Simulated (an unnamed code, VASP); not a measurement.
# One calculation of AlZnC2N2, two programs

INCAR

```
PREC = Accurate ; ENCUT = 600
EDIFF = 1E-7 ; ISMEAR = 0
SIGMA = 0.1 ; LREAL = F
LASPH = T ; NELM = 100
ALGO = Normal ; ISIF = 3
LWAVE = F ; LCHARG = F
GGA = PE ; IBRION = 2
NSW = 100 ; EDIFFG = -0.01
```

KPOINTS

```
Automatic mesh
0
Gamma
  12 12 4
```

The input POSCAR:

```
AlZnC2N2
1.0
    3.1041579715      0.0000000000      0.0000000000
   -1.5520789857      2.6882796607      0.0000000000
    0.0000000000      0.0000000000      9.8571286126
Al Zn C N
1 1 2 2
Direct
    0.0000000000      0.0000000000      0.5000000000
    0.0000000000      0.0000000000      0.0000000000
    0.0000000000      0.0000000000      0.8116178666
    0.0000000000      0.0000000000      0.1883821334
    0.0000000000      0.0000000000      0.6925359817
    0.0000000000      0.0000000000      0.3074640183
```

Input for the unnamed code:

```yaml
crystal:
  lattice:
    - [3.1041579715, 0.0, 0.0]
    - [-1.5520789857, 2.6882796607, 0.0]
    - [0.0, 0.0, 9.8571286126]
  atoms:
    - { symbol: Al, position: [0.0, 0.0, 0.5] }
    - { symbol: Zn, position: [0.0, 0.0, 0.0] }
    - { symbol: C, position: [0.0, 0.0, 0.8116178666] }
    - { symbol: C, position: [0.0, 0.0, 0.1883821334] }
    - { symbol: "N", position: [0.0, 0.0, 0.6925359817] }
    - { symbol: "N", position: [0.0, 0.0, 0.3074640183] }
basis:
  ecutwfc: 420
kpoints:
  mp_grid: { grid: [12, 12, 4] }
hamiltonian:
  xc: pbe
scf:
  occupations: { method: gaussian, width: 0.1 }
output:
  forces: true
  stress: true
  eigenvalues: true
relax:
  adjacent_minimum: "off"
  f_tol: 0.01
  max_steps: 80
  cell: { stress_tol: 0.05 }
```

Alike in both runs: task relaxation of cell and atoms; functional PBE; k mesh 12 × 12 × 4; occupations gaussian, width 0.1 eV; no spin polarisation.

|  | VASP | unnamed code |
| --- | --- | --- |
| version | VASP 6.6.1 | unnamed code |
| potentials or method | VASP PAW PBE potentials, release 64 (Al, Zn, C, N) | scalar-relativistic, plane waves, PAW |
| plane-wave cutoff (eV) | 600 | 420 |
| valence electrons in the cell | 33 | 33 |

```csv
,VASP,unnamed code,unnamed code less VASP
"gap on the k mesh at the Fermi level, each at its own relaxed structure (eV)",none,none,-
relaxed volume (Å³/atom),13.64,13.67,+0.030
relaxed length of the cell vector where the two differ most in proportion (Å),3.093,3.096,+0.0035
```

A gap of «none» marks a metal or a gap that the smearing closes.

Noted on VASP's run: the standard files for N, O and F lose accuracy on very short bonds.

How long it took:

- unnamed code: 24 s of wall time on 1 thread of an AMD EPYC 7B13 (Zen 3), started by `dft run input.yaml --threads 1 --pin off --max-ram 2560MiB --backend cpu --events-out ev --progress --plain --runs-dir out`.

Each time is that of a single run on a shared host, so it is rough. The unnamed code's time covers its whole relaxation, of 5 steps. The unnamed code was a development build. These times show the scale of the cost.
